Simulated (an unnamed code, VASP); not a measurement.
**Co2Sn: VASP beside the unnamed code**

```
CELL_PARAMETERS angstrom
4.73194 0.00000 0.00000
0.00000 4.73194 0.00000
0.00000 0.00000 5.47695
ATOMIC_POSITIONS crystal
Co 0.00000 0.50000 0.00000
Co 0.50000 0.00000 0.50000
Co 0.00000 0.00000 0.00000
Co 0.00000 0.00000 0.50000
Sn 0.50000 0.50000 0.00000
Sn 0.50000 0.50000 0.50000
```

Alike in both runs: functional PBE; k mesh 4 × 4 × 4; occupations gaussian, width 0.1 eV; collinear spin.

The unnamed code relaxed the structure, and its values are those at the end. VASP's run is a single point on that final structure, the one shown.

```csv
,VASP,unnamed code
version,VASP 6.6.1,unnamed code
potentials or method,"VASP PAW PBE potentials, release 64 (Co, Sn_d)","scalar-relativistic, plane waves, PAW"
plane-wave cutoff (eV),600,420
valence electrons in the cell,64,96
```

The unnamed code gave:

* gap on the k mesh at the Fermi level (eV): none
* pressure (GPa): 0.0
* net moment per atom (μB): 1.10
* size of the moment on the site where the two differ most (μB): 1.34

Q: Which values does VASP return?

A: gap on the k mesh at the Fermi level (eV): none; pressure (GPa): 0.0; net moment per atom (μB): 1.08; size of the moment on the site where the two differ most (μB): 1.32.

Site moments also hang on the region over which each program counts them. A gap of «none» marks a metal or a gap that the smearing closes. The functional is the same, so the differences come from potentials, cutoffs and numerics. VASP's potentials hold 64 valence electrons a cell and the unnamed code's 96, so a difference there can come from the potentials and not from the codes.

Time and hardware:

- unnamed code: 74 s of wall time on 4 threads of an Intel Xeon at 2.7 GHz, started by `dft run input.yaml --threads 4 --pin off --max-ram 8192MiB --backend cpu --events-out ev --progress --plain --runs-dir out`.

Each time is that of a single run on a host shared with other jobs, which can slow it. The unnamed code's time covers its whole relaxation, of 9 steps. The unnamed code was a development build. These times show the scale of the cost.
